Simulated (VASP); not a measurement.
# Zn2CdSeS2 (Imm2) in VASP: notebook

The runs below take Zn2CdSeS2 through single point, with PBE.

Everything below comes from runs of VASP 6.6.1. Logs are shortened: lines on timing, memory, paths and dates and some standing lists are left out, and cuts for length are marked.

### Step 1. The cell of the first run

Symmetry: Imm2, No. 44, orthorhombic system. The conventional cell has a = 4.000 Å, b = 12.150 Å, c = 5.691 Å, α = 90.00°, β = 90.00°, γ = 90.00°. Within 3.1 Å of Zn (site symmetry m) lie 3 S at 2.37 to 2.39 Å and 1 Se at 2.48 Å. Cd (site symmetry mm2) has 2 S at 2.56 Å and 2 Se at 2.64 Å within 3.4 Å. Se (site symmetry mm2) has 2 Zn at 2.48 Å and 2 Cd at 2.64 Å within 3.3 Å. Within 3.1 Å of S (site symmetry m) lie 3 Zn at 2.37 to 2.39 Å and 1 Cd at 2.56 Å.

### Step 2. Single point, PBE

Input file INCAR:

```
SYSTEM = Zn2CdSeS2
PREC     = Accurate       ! precision mode
ENCUT    = 500            ! plane-wave cutoff, eV
EDIFF    = 1E-6           ! SCF threshold, eV
ISMEAR   = 0              ! smearing method
SIGMA    = 0.1            ! smearing width, eV
LREAL    = .False.        ! projectors in reciprocal space
LASPH    = .True.         ! aspherical terms in the spheres
NELM     = 120            ! most SCF steps
ALGO     = Normal         ! electronic algorithm
ISIF     = 2              ! what is computed and relaxed
LWAVE    = .False.        ! write WAVECAR
LCHARG   = .True.         ! write CHGCAR
GGA      = PE             ! functional
LELF     = .True.         ! ELF
LVHAR    = .True.       
NBANDS   = 36             ! bands
GGA_COMPAT= .False.
```

Input file KPOINTS:

```
Automatic mesh
0
Gamma
  6 6 6
  0 0 0
```

Input file POSCAR:

```
Zn2CdSeS2
1.0
   -2.0002137180      6.0751512116      2.8456713987
    2.0002137180     -6.0751512116      2.8456713987
    2.0002137180      6.0751512116     -2.8456713987
Zn Cd Se S
2 1 1 2
Direct
    0.6819605390      0.0072732093      0.6746873297
    0.3325858796      0.0072732093      0.3253126703
    0.9795471725      0.9795471725      0.0000000000
    0.2835490056      0.7835490056      0.5000000000
    0.5585679770      0.7361787016      0.8223892754
    0.9137894262      0.7361787016      0.1776107246
```

Potentials or basis: VASP PAW PBE potentials, release 64 (Zn, Cd, Se, S).

Run with:

```
$ cat potpaw_PBE.64/Zn/POTCAR potpaw_PBE.64/Cd/POTCAR potpaw_PBE.64/Se/POTCAR potpaw_PBE.64/S/POTCAR > POTCAR
$ mpirun -np 1 vasp_std > vasp.out
```

OUTCAR:

```text
SYSTEM = Zn2CdSeS2
   PREC = Accurate
   ENCUT = 500
   EDIFF = 1E-6
   ISMEAR = 0
   LREAL = .False.
   LASPH = .True.
   NELM = 120
   ISIF = 2
   GGA = PE

 ion  position               nearest neighbor table
   1  0.682  0.007  0.675-   5 2.37   6 2.39   6 2.39   4 2.48
   2  0.333  0.007  0.325-   6 2.37   5 2.39   5 2.39   4 2.48
   3  0.980  0.980  0.000-   5 2.56   6 2.56   4 2.64   4 2.64
   4  0.284  0.784  0.500-   1 2.48   2 2.48   3 2.64   3 2.64
   5  0.559  0.736  0.822-   1 2.37   2 2.39   2 2.39   3 2.56
   6  0.914  0.736  0.178-   2 2.37   1 2.39   1 2.39   3 2.56

  LATTYP: Found a body centered orthorhombic cell.
 ALAT       =     4.0004274360
 B/A-ratio  =     1.4226836728
 C/A-ratio  =     3.0372510482

  Lattice vectors:

 A1 = (   2.0002137180,  -6.0751512116,  -2.8456713987)
 A2 = (  -2.0002137180,  -6.0751512116,   2.8456713987)
 A3 = (  -2.0002137180,   6.0751512116,  -2.8456713987)

Analysis of symmetry for initial positions (statically):
=====================================================================
 Subroutine PRICEL returns:
 Original cell was already a primitive cell.

 Routine SETGRP: Setting up the symmetry group for a
 body centered orthorhombic supercell.

 Subroutine GETGRP returns: Found  4 space group operations
 (whereof  4 operations were pure point group operations)
 out of a pool of  8 trial point group operations.

The static configuration has the point symmetry C_2v.

Analysis of symmetry for dynamics (positions and initial velocities):
=====================================================================
 Subroutine PRICEL returns:
 Original cell was already a primitive cell.

 Routine SETGRP: Setting up the symmetry group for a
 body centered orthorhombic supercell.

 Subroutine GETGRP returns: Found  4 space group operations
 (whereof  4 operations were pure point group operations)
 out of a pool of  8 trial point group operations.

The dynamic configuration has the point symmetry C_2v.

 Subroutine INISYM returns: Found  4 space group operations
 (whereof  4 operations are pure point group operations),
 and found     1 'primitive' translations

----------------------------------------------------------------------------------------

                                     Primitive cell

  volume of cell :     138.3179

  direct lattice vectors                    reciprocal lattice vectors
    -2.000213718  6.075151212  2.845671399     0.000000000  0.082302478  0.175705459
     2.000213718 -6.075151212  2.845671399     0.249973288  0.000000000  0.175705459
     2.000213718  6.075151212 -2.845671399     0.249973288  0.082302478  0.000000000

  length of vectors
     7.000440191  7.000440191  7.000440191     0.194026045  0.305547137  0.263173598

  position of ions in fractional coordinates (direct lattice)
     0.681960539  0.007273209  0.674687330
     0.332585880  0.007273209  0.325312670
     0.979547172  0.979547172  0.000000000
     0.283549006  0.783549006  0.500000000
     0.558567977  0.736178702  0.822389275
     0.913789426  0.736178702  0.177610725

  ion indices of the primitive-cell ions
   primitive index   ion index
                 1           1
                 2           2
                 3           3
                 4           4
                 5           5
                 6           6

----------------------------------------------------------------------------------------

 KPOINTS: Automatic mesh

Automatic generation of k-mesh.
 Grid dimensions read from file:
 generate k-points for:    6    6    6

 Generating k-lattice:

  Cartesian coordinates                     Fractional coordinates (reciprocal lattice)
     0.000000000  0.013717080  0.029284243     0.166666667 -0.000000000  0.000000000
     0.041662215  0.000000000  0.029284243     0.000000000  0.166666667 -0.000000000
     0.041662215  0.013717080  0.000000000     0.000000000 -0.000000000  0.166666667

  Length of vectors
     0.032337674  0.050924523  0.043862266

  Shift w.r.t. Gamma in fractional coordinates (k-lattice)
     0.000000000  0.000000000  0.000000000

 Subroutine IBZKPT returns following result:
 ===========================================

 Found     46 irreducible k-points:

 Following reciprocal coordinates:
            Coordinates               Weight
  0.000000  0.000000  0.000000      1.000000
  0.166667 -0.000000  0.000000      4.000000
  0.333333  0.000000  0.000000      4.000000
  0.500000  0.000000  0.000000      2.000000
 -0.000000  0.166667  0.000000      4.000000
  0.166667  0.166667  0.000000      8.000000
[... 16 lines left out ...]
 -0.166667  0.166667  0.166667      2.000000
  0.166667  0.333333  0.166667      4.000000
 [... further k-points ...]
   k-points           NKPTS =     46   k-points in BZ     NKDIM =     46   number of bands    NBANDS=     36
   number of dos      NEDOS =    301   number of ions     NIONS =      6
   total plane-waves  NPLWV = 157464
[... 31 lines left out ...]
   EFERMI_NEDOS =   21; number of points for ismear=-14 and -15
   IALGO  =     38    algorithm
   IMIX   =      4    mixing-type and parameters
     AMIX     =   0.40;   BMIX     =  1.00
     AMIX_MAG =   1.60;   BMIX_MAG =  1.00
  volume/ion in A,a.u.               =      23.05       155.57
  Fermi-wavevector in a.u.,A,eV,Ry     =   1.196502  2.261060 19.478324  1.431616
  Thomas-Fermi vector in A             =   2.332440
   LORBIT       =      0    0 simple, 1 ext, 2 COOP (PROOUT), +10 PAW based schemes
   GGA     = PE    functional components
   LHFCALC =     F    Hartree Fock is set to
   AEXX    =    0.0000 exact exchange contribution
   IVDW    =     0    specifies the selected vdW correction
   LEPSILON=     F    determine dielectric tensor
   LRPA    =     F    only Hartree local field effects (RPA)
 non-spin polarized calculation
 Gauss-broadening in eV      SIGMA  =   0.10
  energy-cutoff  :      500.00
  volume of cell :      138.32
 maximum number of plane-waves:      3536
 NGX is ok and might be reduce to    54

 number of electron      54.0000002 magnetization

 Free energy of the ion-electron system (eV)
  ---------------------------------------------------
  ext. energy  EPLUGINS =         0.00000000
  ---------------------------------------------------
  free energy    TOTEN  =       -18.98307565 eV

  energy without entropy =      -18.98307565  energy(sigma->0) =      -18.98307565

 E-fermi :   2.0331     XC(G=0):  -9.2405

 val. band max:        1.6022544009   @ k =   0.0000   0.0000   0.0000
 cond. band min:       2.7132329685   @ k =   0.0000   0.0000   0.0000
 fundamental gap:      1.1109785676
 Fermi energy:         2.0331209517

 k-point     1 :       0.0000    0.0000    0.0000
  band No.  band energies     occupation
      1     -11.3251      2.00000
      2     -10.4943      2.00000
      3     -10.4310      2.00000
      4      -6.1659      2.00000
      5      -6.1444      2.00000
      6      -6.0620      2.00000
[... 28 lines left out ...]
     35       8.2967      0.00000
     36       9.4906      0.00000

 k-point     2 :       0.1667   -0.0000    0.0000
  band No.  band energies     occupation
      1     -11.2628      2.00000
      2     -10.5472      2.00000
      3     -10.4481      2.00000
      4      -6.1675      2.00000
      5      -6.1498      2.00000
      6      -6.0654      2.00000
[... 28 lines left out ...]
     35       7.9858      0.00000
     36       9.3556      0.00000

 k-point     3 :       0.3333    0.0000    0.0000
  band No.  band energies     occupation
      1     -11.0957      2.00000
      2     -10.6670      2.00000
      3     -10.5116      2.00000
      4      -6.1713      2.00000
      5      -6.1708      2.00000
      6      -6.0740      2.00000
[... 28 lines left out ...]
     35       8.4880      0.00000
     36       8.6690      0.00000
[... 742 lines left out ...]
 k-point    23 :      -0.1667    0.1667    0.1667
  band No.  band energies     occupation
      1     -10.9470      2.00000
      2     -10.4458      2.00000
      3     -10.3648      2.00000
      4      -6.1363      2.00000
      5      -6.0552      2.00000
      6      -6.0367      2.00000
[... 28 lines left out ...]
     35       8.3179      0.00000
     36       9.5161      0.00000

 k-point    24 :       0.1667    0.3333    0.1667
  band No.  band energies     occupation
      1     -10.6175      2.00000
      2     -10.5617      2.00000
      3     -10.3939      2.00000
      4      -6.0763      2.00000
      5      -6.0596      2.00000
      6      -6.0475      2.00000
[... 28 lines left out ...]
     35       8.4184      0.00000
     36       8.9093      0.00000

 [... further k-points ...]

------------------------ aborting loop because EDIFF is reached ----------------------------------------

  FORCE on cell =-STRESS in cart. coord.  units (eV):
  Direction    XX          YY          ZZ          XY          YZ          ZX
  --------------------------------------------------------------------------------------
  -------------------------------------------------------------------------------------
  Total        0.0222370      0.1538256      0.1489428      0.0000000      0.0000000      0.0000000
  in kB        0.2575777      1.7818081      1.7252493      0.0000000      0.0000000      0.0000000
  external PRESSURE =       1.2548784 kB  Pullay stress =       0.0000000 kB

 VOLUME and BASIS-vectors are now :
 -----------------------------------------------------------------------------
  energy-cutoff  :      500.00
  volume of cell :      138.32
      direct lattice vectors                 reciprocal lattice vectors
    -2.000213718  6.075151212  2.845671399     0.000000000  0.082302478  0.175705459
     2.000213718 -6.075151212  2.845671399     0.249973288  0.000000000  0.175705459
     2.000213718  6.075151212 -2.845671399     0.249973288  0.082302478  0.000000000

 POSITION                                       TOTAL-FORCE (eV/Angst)
 -----------------------------------------------------------------------------------
      0.00000      8.19766      0.04139        -0.000000      0.051656     -0.009438
      0.00000      3.95265      0.04139        -0.000000     -0.051656     -0.009438
      0.00000      0.00000      5.57494         0.000000      0.000000      0.019207
      2.00021      0.00000      1.61377        -0.000000     -0.000000     -0.002017
      2.00021      3.91713      1.34417         0.000000     -0.037533      0.000843
      0.00000      2.15802      4.18985        -0.000000      0.037533      0.000843
 -----------------------------------------------------------------------------------
    total drift:                                0.000001      0.000001     -0.000618

  FREE ENERGIE OF THE ION-ELECTRON SYSTEM (eV)
  ---------------------------------------------------
  free  energy   TOTEN  =       -18.9830756532 eV

  energy  without entropy=      -18.9830756532  energy(sigma->0) =      -18.98307565
```

It took 9.1 min on 1 thread of Oxide Virtual Turin-like, shared host; peak memory 0.51 GiB.

What came out:

```yaml
Free_energy: -18.9831 eV
Pressure: 0.1 GPa
Largest_force: 0.053 eV/Å
Band_gap_on_the_k_mesh: 1.11 eV
```

Forces in eV/Å, atoms in the order of the input:
```
Zn   0.000  0.052 -0.009
Zn   0.000 -0.052 -0.009
Cd   0.000  0.000  0.019
Se   0.000  0.000 -0.002
S    0.000 -0.038  0.001
S    0.000  0.038  0.001
```

Stress tensor (GPa, compression positive):
```
0.03 0.00 0.00
0.00 0.18 0.00
0.00 0.00 0.17
```

### Step 3. Single point, PBE

Input file INCAR:

```
SYSTEM = Zn2CdSeS2
ALGO     = Normal         ! electronic algorithm
EDIFF    = 1E-6           ! SCF threshold, eV
ENCUT    = 500            ! plane-wave cutoff, eV
GGA      = PE             ! functional
GGA_COMPAT= .FALSE.      
ISIF     = 2              ! what is computed and relaxed
ISMEAR   = 0              ! smearing method
LASPH    = .TRUE.         ! aspherical terms in the spheres
LCHARG   = .TRUE.         ! write CHGCAR
LELF     = .TRUE.         ! ELF
LREAL    = .FALSE.        ! projectors in reciprocal space
LVHAR    = .TRUE.       
LWAVE    = .FALSE.        ! write WAVECAR
NBANDS   = 66             ! bands
NELM     = 120            ! most SCF steps
PREC     = Accurate       ! precision mode
SIGMA    = 0.1            ! smearing width, eV
```

Input file KPOINTS:

```
k-points
0
G
  4 4 2
  0 0 0
```

Input file POSCAR:

```
Zn2CdSeS2
1.0
    0.0000000000      0.0000000000     -5.7022890403
    1.9952298004     -6.0682269315      2.8511445202
   -7.9809192016      0.0000000000      0.0000000000
Zn Cd Se S
4 2 2 4
Direct
    0.3176423169      0.6487862242      0.6621965561
    0.3176423169      0.6487862242      0.1621965561
    0.6688560927      0.3512137758      0.8378034439
    0.6688560927      0.3512137758      0.3378034439
    0.0195132526      0.0000000000      0.5000000000
    0.0195132526      0.0000000000      0.0000000000
    0.7158840910      1.0000000000      0.7500000000
    0.7158840910      1.0000000000      0.2500000000
    0.4416638673      0.3552234877      0.5888058719
    0.4416638673      0.3552234877      0.0888058719
    0.0864403796      0.6447765123      0.9111941281
    0.0864403796      0.6447765123      0.4111941281
```

Potentials or basis: VASP PAW PBE potentials, release 64 (Zn, Cd, Se, S).

Run with:

```
$ cat potpaw_PBE.64/Zn/POTCAR potpaw_PBE.64/Cd/POTCAR potpaw_PBE.64/Se/POTCAR potpaw_PBE.64/S/POTCAR > POTCAR
$ mpirun -np 1 vasp_std > vasp.out
```

Run time: 7.7 min. Hardware: 1 thread of Oxide Virtual Turin-like, shared host; peak memory 0.45 GiB.

Results (log left out):

```yaml
Free_energy: -37.9206 eV
Pressure: 0.2 GPa
Largest_force: 0.027 eV/Å
Band_gap_on_the_k_mesh: 1.10 eV
```

Forces on the atoms (eV/Å):
```
Zn   0.000 -0.001 -0.009
Zn   0.000 -0.001 -0.009
Zn   0.000  0.001 -0.009
Zn   0.000  0.001 -0.009
Cd   0.000  0.000 -0.008
Cd   0.000  0.000 -0.008
Se   0.000  0.000  0.027
Se   0.000  0.000  0.027
S    0.000 -0.011 -0.001
S    0.000 -0.011 -0.001
S    0.000  0.011 -0.001
S    0.000  0.011 -0.001
```

Stress tensor (GPa, compression positive):
```
0.40 0.00 0.00
0.00 0.17 0.00
0.00 0.00 0.14
```

Levels at points of the mesh, in eV from the valence-band top:
```
           k point  band 51  band 52  band 53  band 54  band 55  band 56  band 57  band 58
(0.00, 0.00, 0.00)    -1.28    -0.29    -0.20     0.00     1.10     3.07     3.55     3.61
(0.50, 0.00, 0.00)    -1.00    -0.97    -0.96    -0.30     2.58     2.67     3.53     3.68
(0.00, 0.50, 0.00)    -1.38    -1.34    -0.86    -0.05     2.71     3.07     3.35     3.61
(0.00, 0.00, 0.50)    -0.97    -0.97    -0.58    -0.58     2.89     2.89     4.38     4.38
(0.50, 0.00, 0.50)    -1.03    -1.03    -0.90    -0.90     3.42     3.42     4.08     4.08
(0.00, 0.50, 0.50)    -1.29    -1.29    -1.10    -1.10     3.33     3.33     3.97     3.97
```

### Step 4. Single point, PBE

Input file INCAR:

```
SYSTEM = Zn2CdSeS2
ALGO = Normal ; EDIFF = 1E-6
ENCUT = 500 ; GGA = PE
GGA_COMPAT = .False. ; ISIF = 2
ISMEAR = 0 ; LASPH = .True.
LCHARG = .False. ; LREAL = .False.
LWAVE = .False. ; NBANDS = 66
NELM = 120 ; PREC = Accurate
SIGMA = 0.1
```

Input file KPOINTS:

```
k-points
0
Gamma
  4 2 4
  0 0 0
```

Input file POSCAR:

```
Zn2CdSeS2
1.0
    3.9927125806      0.0000000000      0.0000000000
    0.0000000000     -8.0450842151      0.0000000000
   -1.9963562903      2.0112710538     -8.6235592421
Zn Cd Se S
4 2 2 4
Direct
    0.3226072399      0.6613036200      0.6452144799
    0.3226072399      0.1613036200      0.6452144799
    0.6719799641      0.8359899820      0.3439599282
    0.6719799641      0.3359899820      0.3439599282
    0.0059264624      0.5029632312      0.0118529248
    0.0059264624      0.0029632312      0.0118529248
    0.4056521917      0.9528260959      0.8113043835
    0.4056521917      0.4528260959      0.8113043835
    0.7468510236      0.6234255118      0.4937020472
    0.7468510236      0.1234255118      0.4937020472
    0.0969831183      0.7984915591      0.1939662365
    0.0969831183      0.2984915591      0.1939662365
```

Run with:

```
$ cat potpaw_PBE.64/Zn/POTCAR potpaw_PBE.64/Cd/POTCAR potpaw_PBE.64/Se/POTCAR potpaw_PBE.64/S/POTCAR > POTCAR
$ mpirun -np 1 vasp_std > vasp.out
```

Run time: 5 min. Hardware: 1 thread of Oxide Virtual Turin-like, shared host; peak memory 0.44 GiB.

Results (log left out):

```yaml
Free_energy: -37.8436 eV
Pressure: 0.3 GPa
Largest_force: 0.028 eV/Å
Band_gap_on_the_k_mesh: 1.13 eV
```

Forces on the atoms (eV/Å):
```
Zn   0.000 -0.001  0.001
Zn   0.000 -0.001  0.001
Zn   0.000 -0.001  0.000
Zn   0.000 -0.001  0.000
Cd   0.000  0.001  0.002
Cd   0.000  0.001  0.002
Se   0.000  0.000  0.024
Se   0.000  0.000  0.024
S    0.000  0.000  0.001
S    0.000  0.000  0.001
S    0.000  0.000 -0.028
S    0.000  0.000 -0.028
```

Stress tensor (GPa, compression positive):
```
0.38 0.00 0.00
0.00 0.38 0.00
0.00 0.00 0.12
```

Levels at points of the mesh, in eV from the valence-band top:
```
           k point  band 50  band 51  band 52  band 53  band 54  band 55  band 56  band 57  band 58  band 59
(0.00, 0.00, 0.00)    -0.98    -0.29    -0.18    -0.15     0.00     1.13     2.63     3.51     3.55     3.61
(0.50, 0.00, 0.00)    -1.87    -1.38    -0.97    -0.90    -0.66     2.61     3.15     3.66     3.67     3.71
(0.00, 0.50, 0.00)    -1.24    -0.85    -0.85    -0.11    -0.11     2.73     2.73     3.54     3.54     4.01
(0.50, 0.50, 0.00)    -1.80    -1.61    -1.61    -1.42    -1.42     3.57     3.57     3.94     3.94     4.33
(0.00, 0.00, 0.50)    -0.98    -0.81    -0.64    -0.28    -0.18     2.63     2.77     2.93     3.32     3.61
(0.00, 0.50, 0.50)    -0.94    -0.62    -0.62    -0.19    -0.19     2.61     2.61     3.08     3.08     3.92
```

### Step 5. Overview

```csv
cell,k mesh,gap on the mesh (eV),pressure (GPa),largest force (eV/Å)
"a = 7.000 Å, angles 146.8, 59.6, 132.0°, 6 atoms, atomic positions A",6 × 6 × 6,1.11,0.1,0.05
"a = 5.702, b = 6.995, c = 7.981 Å, angles 106.6, 90.0, 114.1°, 12 atoms, atomic positions B",4 × 4 × 2,1.10,0.2,0.03
"a = 3.993, b = 8.045, c = 9.077 Å, angles 102.8, 102.7, 90.0°, 12 atoms, atomic positions C",4 × 2 × 4,1.13,0.3,0.03
```

Alike in all rows: task single point; level PBE; potentials or basis VASP PAW PBE potentials, release 64 (Zn, Cd, Se, S); no spin polarisation; cutoff (eV) 500; smearing gaussian 0.1 eV.

Absolute energies hang on the potentials; compare differences alone.
